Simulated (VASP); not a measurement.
Wanted: the native input for a VASP 6.6.1 run.

```
Task                    : density of states
Functional              : PBE
Potentials or basis     : VASP PAW PBE potentials, release 64 (Li_sv, Be)
Cutoff                  : 520 eV
k mesh                  : 16 × 16 × 1
Occupations             : gaussian, width 0.1 eV
Spin                    : no spin polarisation
Dipole correction       : yes
k mesh for the DOS      : 24 × 24 × 1
Occupations for the DOS : tetrahedron
Further INCAR settings  : ALGO = Normal; EDIFF = 1e-06
```

LiBe, a sheet with vacuum:

```xyz
2
Lattice="3.3768 0.0000 0.0000 0.0000 3.3768 0.0000 0.0000 0.0000 23.8000" Properties=species:S:1:pos:R:3 pbc="T T T"
Li    0.0000    0.0000    7.0000
Be    1.6884    1.6884    7.0000
```

The input as run:

POSCAR

```
LiBe
1.0
    3.3768352164      0.0000000000      0.0000000000
    0.0000000000      3.3768352164      0.0000000000
    0.0000000000      0.0000000000     23.8000000000
Li Be
1 1
Direct
    0.0000000000      0.0000000000      0.2941176471
    0.5000000000      0.5000000000      0.2941176471
```

INCAR.step1

```
  PREC = Accurate
  ENCUT = 520
  EDIFF = 1E-6
  ISMEAR = 0
  SIGMA = 0.1
  LREAL = F
  LASPH = T
  NELM = 100
  ALGO = Normal
  ISIF = 2
  LWAVE = F
  LCHARG = T
  LDIPOL = T
  IDIPOL = 3
  DIPOL = 0.5 0.5 0.294
  GGA = PE
  NBANDS = 10
```

KPOINTS.step1

```
regular mesh
0
Gamma
  16 16 1
```

INCAR.step2

```
  PREC = Accurate
  ENCUT = 520
  EDIFF = 1E-6
  ISMEAR = -5
  SIGMA = 0.1
  LREAL = F
  LASPH = T
  NELM = 100
  ALGO = Normal
  ISIF = 2
  LWAVE = F
  LCHARG = F
  LDIPOL = T
  IDIPOL = 3
  DIPOL = 0.5 0.5 0.294
  GGA = PE
  LORBIT = 10
  NEDOS = 2001
  ICHARG = 11
```

KPOINTS.step2

```
regular mesh
0
Gamma
  24 24 1
```

Potentials or basis: VASP PAW PBE potentials, release 64 (Li_sv, Be).

The run is started by

```bash
$ cat potpaw_PBE.64/Li_sv/POTCAR potpaw_PBE.64/Be/POTCAR > POTCAR
$ cp INCAR.step1 INCAR
$ cp KPOINTS.step1 KPOINTS
$ mpirun -np 1 vasp_std > vasp.out
$ cp INCAR.step2 INCAR
$ cp KPOINTS.step2 KPOINTS
$ mpirun -np 1 vasp_std > vasp.out
```

It gave:

```yaml
Valence_electrons_inside_the_program's_atomic_spheres: Li 2.11; Be 0.79
```

Wall time 3.9 min on 1 thread of AMD EPYC 7R13 Processor (Zen 3), on a shared host, peak memory 0.41 GiB.
